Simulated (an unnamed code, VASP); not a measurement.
This is a calculation of Fe2Ge for the unnamed code.

The input input.yaml:

```yaml
crystal:
  lattice:
    - [4.1602389245, 0.0, 0.0]
    - [-2.0801194623, 3.6028725945, 0.0]
    - [0.0, 0.0, 5.0419235098]
  atoms:
    - { symbol: Ge, position: [0.3333333333, 0.6666666667, 0.75] }
    - { symbol: Ge, position: [0.6666666667, 0.3333333333, 0.25] }
    - { symbol: Fe, position: [0.3333333333, 0.6666666667, 0.25], spin: 3.0 }
    - { symbol: Fe, position: [0.6666666667, 0.3333333333, 0.75], spin: 3.0 }
    - { symbol: Fe, position: [0.0, 0.0, 0.5], spin: 3.0 }
    - { symbol: Fe, position: [0.0, 0.0, 0.0], spin: 3.0 }
kpoints:
  mp_grid: { grid: [8, 8, 6] }
scf:
  occupations: { method: fermi_dirac, width: 0.05 }
hamiltonian:
  xc: pbesol
  pseudopotentials: { kind: all_electron, lapw: { basis_error: 0.001 } }
magnetization:
  spin_polarized: true
output:
  forces: true
  stress: true
  eigenvalues: true
```

Potentials or basis: all-electron LAPW, scalar-relativistic.

Run with:

```bash
$ dft run input.yaml --threads 4 --pin off --max-ram 14336MiB --backend cpu --events-out ev --progress --plain --runs-dir out
```

**Question.** Translate it to VASP 6.6.1. Potentials there: VASP PAW PBE potentials, release 64 (Ge_d, Fe).

**Answer.** As run (the cutoff follows the program's own potentials):

Contents of INCAR:

```
SYSTEM = Fe2Ge
ALGO = Normal
EDIFF = 1E-6
ENCUT = 520
GGA = PS
ISIF = 2
ISMEAR = -1
ISPIN = 2
LASPH = .TRUE.
LCHARG = .FALSE.
LMAXMIX = 4
LORBIT = 11
LREAL = .FALSE.
LWAVE = .FALSE.
MAGMOM = 0 0 3 3 3 3
NBANDS = 43
NELM = 150
PREC = Accurate
SIGMA = 0.05
```

Contents of KPOINTS:

```
k-points
0
G
  8 8 6
  0 0 0
```

POSCAR

```
Fe2Ge
1.0
    4.1602389245      0.0000000000      0.0000000000
   -2.0801194623      3.6028725945      0.0000000000
    0.0000000000      0.0000000000      5.0419235098
Ge Fe
2 4
Direct
    0.3333333333      0.6666666667      0.7500000000
    0.6666666667      0.3333333333      0.2500000000
    0.3333333333      0.6666666667      0.2500000000
    0.6666666667      0.3333333333      0.7500000000
    0.0000000000      0.0000000000      0.5000000000
    0.0000000000      0.0000000000      0.0000000000
```

Potentials or basis: VASP PAW PBE potentials, release 64 (Ge_d, Fe).

Command:

```sh
$ cat potpaw_PBE.64/Ge_d/POTCAR potpaw_PBE.64/Fe/POTCAR > POTCAR
$ mpirun -np 1 vasp_std > vasp.out
```

Both were run:

|  | VASP | unnamed code | unnamed code less VASP |
| --- | --- | --- | --- |
| gap on the k mesh at the Fermi level (eV) | none | none | - |
| pressure (GPa) | -11.3 | -11.5 | -0.20 |
| traceless stress, the component that is largest in VASP (GPa) | 0.17 | 0.26 | +0.092 |
| net moment per atom (μB) | 1.31 | 1.31 | +0.001 |
| size of the moment on the site where the two differ most (μB) | 2.44 | 2.47 | +0.028 |

VASP's potentials were made for PBE, not for PBEsol. Site moments also hang on the region over which each program counts them. A gap of «none» marks a metal or a gap that the smearing closes. The unnamed code ran all-electron here, and VASP with PAW potentials.

Time and hardware:

- unnamed code: 55 s of wall time on 4 threads of an Arm Neoverse V2, started by `dft run input.yaml --threads 4 --pin off --max-ram 14336MiB --backend cpu --events-out ev --progress --plain --runs-dir out`.

Each time is that of a single run on a shared host, so it is rough. A time includes anything else that the run computed. The unnamed code was a development build. These times show the scale of the cost.
